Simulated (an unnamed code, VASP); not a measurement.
**One calculation of SiC, two programs**

```xyz
4
Lattice="3.1778 0.0000 0.0000 -1.5889 2.7520 0.0000 0.0000 0.0000 5.0107" Properties=species:S:1:pos:R:3 pbc="T T T"
Si    0.0000    1.8347    0.0140
Si    1.5889    0.9173    2.5194
C     0.0000    1.8347    1.9151
C     1.5889    0.9173    4.4204
```

Alike in both runs: functional LDA; k mesh 12 × 12 × 6; occupations gaussian, width 0.05 eV; no spin polarisation.

The unnamed code relaxed the structure, and its values are those at the end. VASP's run is a single point on that final structure, the one shown.

|  | VASP | unnamed code |
| --- | --- | --- |
| version | VASP 6.6.1 | unnamed code |
| potentials or method | VASP PAW LDA potentials, release 64 (Si, C), cutoff 520 eV | scalar-relativistic, plane waves, PAW |
| valence electrons in the cell | 16 | 16 |

VASP gave:

```
gap on the k mesh at the Fermi level (eV) : 2.16
least direct gap on the mesh (eV)         : 3.42
pressure (GPa)                            : -14.8
rms of the force components (eV/Å)        : 0.004
```

Question: Which values does the unnamed code return?

Answer: gap on the k mesh at the Fermi level (eV): 2.18; least direct gap on the mesh (eV): 3.43; pressure (GPa): -15.2; rms of the force components (eV/Å): 0.003.

LDA's correlation is that of Perdew and Zunger in VASP and of Perdew and Wang (1992) in the unnamed code. The unnamed code's warnings: stress scf threshold loose.

Run times:

|  | unnamed code | VASP |
| --- | --- | --- |
| wall time | 36 s | not given |
| run on | 1 thread | 1 core |
| processor | Arm Neoverse N1 | Intel Xeon Platinum 8175M (Skylake/Cascade Lake) |
| launch command | `dft run input.yaml --threads 1 --pin off --max-ram 2048MiB --backend cpu --events-out ev --progress --plain --runs-dir out` | `mpirun -np 1 vasp_std > vasp.out` |

Each run was timed once on a host shared with other jobs, which can slow it. The unnamed code's time covers its whole relaxation, of 4 steps. The unnamed code was a development build.
